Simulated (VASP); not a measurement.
Wanted: the native input for a VASP 6.6.1 run.

```
Task                   : single point
Functional             : r2SCAN
Potentials or basis    : VASP PAW PBE potentials, release 64 (Ti_sv, O)
Cutoff                 : 520 eV
k mesh                 : 6 × 6 × 4
Occupations            : gaussian, width 0.05 eV
Spin                   : no spin polarisation
Dipole correction      : no
Further INCAR settings : ALGO = Normal; EDIFF = 1e-07; NBANDS = 46
```

TiO2:

```
CELL_PARAMETERS angstrom
5.45287 -0.07204 -0.09687
-2.78882 4.92084 -0.04378
-0.10554 -0.11601 6.25130
ATOMIC_POSITIONS crystal
Ti 0.45701 0.98916 0.33119
Ti 0.00499 0.49181 0.66629
Ti 0.53644 0.52059 0.00240
O 0.40971 0.23178 0.17555
O 0.72713 0.17415 0.54199
O 0.86723 0.59358 0.88776
O 0.28521 0.44241 0.77795
O 0.13904 0.74523 0.46131
O 0.57324 0.81128 0.15556
```

The input as run:

POSCAR

```
TiO2
1.0
    5.4528715700     -0.0720351137     -0.0968675772
   -2.7888200235      4.9208424203     -0.0437773801
   -0.1055448758     -0.1160143232      6.2513007340
Ti O
3 6
Direct
    0.4570139757     -0.0108360189      0.3311915138
    0.0049884138      0.4918138959      0.6662925543
    0.5364360668      0.5205908086      0.0024047106
    0.4097096447      0.2317836754      0.1755479921
    0.7271251648      0.1741482618      0.5419924031
    0.8672299859      0.5935803453      0.8877595371
    0.2852132524      0.4424095526      0.7779458701
    0.1390413671      0.7452325409      0.4613095468
    0.5732421290      0.8112769385      0.1555558721
```

INCAR.step1

```
  PREC = Accurate
  ENCUT = 520
  ISMEAR = 0
  SIGMA = 0.05
  LREAL = False
  LASPH = True
  NELM = 60
  NBANDS = 46
  GGA = PE
  ALGO = Normal
  EDIFF = 1E-4
  LWAVE = True
  LCHARG = False
```

INCAR.step2

```
  PREC = Accurate
  ENCUT = 520
  EDIFF = 1E-7
  ISMEAR = 0
  SIGMA = 0.05
  LREAL = False
  LASPH = True
  NELM = 60
  ALGO = Normal
  ISIF = 2
  LWAVE = False
  LCHARG = False
  METAGGA = R2SCAN
  LMIXTAU = True
  NBANDS = 46
  ISTART = 1
```

KPOINTS

```
Automatic mesh
0
Gamma
  6 6 4
```

Potentials or basis: VASP PAW PBE potentials, release 64 (Ti_sv, O).

Command:

```console
$ cat potpaw_PBE.64/Ti_sv/POTCAR potpaw_PBE.64/O/POTCAR > POTCAR
$ cp INCAR.step1 INCAR
$ mpirun -np 1 vasp_std > vasp.out
$ cp INCAR.step2 INCAR
$ mpirun -np 1 vasp_std > vasp.out
```

Results of the run:

* Pressure: 0.5 GPa
* Largest force: 0.069 eV/Å
* Band gap on the k mesh: 4.00 eV (least direct gap 4.00 eV)

Caveat: the PAW data sets were made with another functional, which shifts forces and pressure a little.

Wall time 38 min on 1 thread of Oxide Virtual Turin-like Processor, on a shared host, peak memory 0.54 GiB.
